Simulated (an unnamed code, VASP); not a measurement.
One calculation of Cl, two programs

```xyz
4
Lattice="3.7325 0.0000 0.0000 -1.8663 3.2325 0.0000 0.0000 0.0000 10.1658" Properties=species:S:1:pos:R:3 pbc="T T T"
Cl    0.0000    0.0000    2.5415
Cl    0.0000    0.0000    7.6244
Cl    0.0000    2.1550    7.6244
Cl    1.8663    1.0775    2.5415
```

Alike in both runs: task relaxation of cell and atoms; functional PBEsol; k mesh 6 × 6 × 2; occupations gaussian, width 0.1 eV; no spin polarisation.

|  | VASP | unnamed code |
| --- | --- | --- |
| version | VASP 6.6.1 | unnamed code |
| potentials or method | VASP PAW PBE potentials, release 64 (Cl), cutoff 600 eV | scalar-relativistic, plane waves, PAW |
| valence electrons in the cell | 28 | 28 |

```csv
,VASP,unnamed code,unnamed code less VASP
"gap on the k mesh at the Fermi level, each at its own relaxed structure (eV)",none,none,-
relaxed volume (Å³/atom),42.55,42.06,-0.485
relaxed cell length with the largest relative difference (Å),10.162,9.977,-0.1849
```

VASP's potentials were made for PBE, not for PBEsol. A gap of «none» marks a metal or a gap that the smearing closes.

Noted on VASP's run: the volume moved by over 15 %.
